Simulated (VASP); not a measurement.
Write the native input for VASP 6.6.1 that does the following.

```
Task                   : single point
Functional             : PBEsol
Potentials or basis    : VASP PAW PBE potentials, release 64 (C, O)
Cutoff                 : 600 eV
k mesh                 : 6 × 6 × 6
Occupations            : methfessel-paxton, width 0.1 eV
Spin                   : no spin polarisation
Dipole correction      : no
Further INCAR settings : ALGO = Normal; EDIFF = 1e-06; NBANDS = 25
```

The structure of CO2 lies in POSCAR:

```
CO2
1.0
   -1.9747270000      1.9747270000      3.0140580000
    1.9747270000     -1.9747270000      3.0140580000
    1.9747270000      1.9747270000     -3.0140580000
C O
2 4
Direct
    0.7500000000      0.2500000000      0.5000000000
    0.0000000000      0.0000000000      0.0000000000
    0.7097980000      0.1250000000      0.0847980000
    0.0402020000      0.6250000000      0.9152020000
    0.3750000000      0.2902020000      0.4152020000
    0.8750000000      0.9597980000      0.5847980000
```

These files were run (other wordings do the same):

INCAR

```
SYSTEM = CO2
PREC = Accurate ; ENCUT = 600
EDIFF = 1E-6 ; ISMEAR = 1
SIGMA = 0.1 ; LREAL = .FALSE.
LASPH = .TRUE. ; NELM = 120
ALGO = Normal ; ISIF = 2
LWAVE = .FALSE. ; LCHARG = .TRUE.
GGA = PS ; LELF = .TRUE.
LVHAR = .TRUE. ; NBANDS = 25
GGA_COMPAT = .FALSE.
```

KPOINTS

```
Automatic mesh
0
G
  6 6 6
  0 0 0
```

Potentials or basis: VASP PAW PBE potentials, release 64 (C, O).

Command:

```sh
$ cat potpaw_PBE.64/C/POTCAR potpaw_PBE.64/O/POTCAR > POTCAR
$ mpirun -np 1 vasp_std > vasp.out
```

It gave:

```json
{
 "Pressure": "-5.4 GPa",
 "Largest force": "0.124 eV/Å",
 "Band gap on the k mesh": "7.53 eV (least direct gap 8.00 eV)"
}
```

Caveat: the cell stands under tension; the PAW data sets were made with another functional, which shifts forces and pressure a little.

Run time: 60 s on 1 thread of Intel(R) Xeon(R) Processor (Emerald Rapids), on a shared host, peak memory 0.21 GiB.
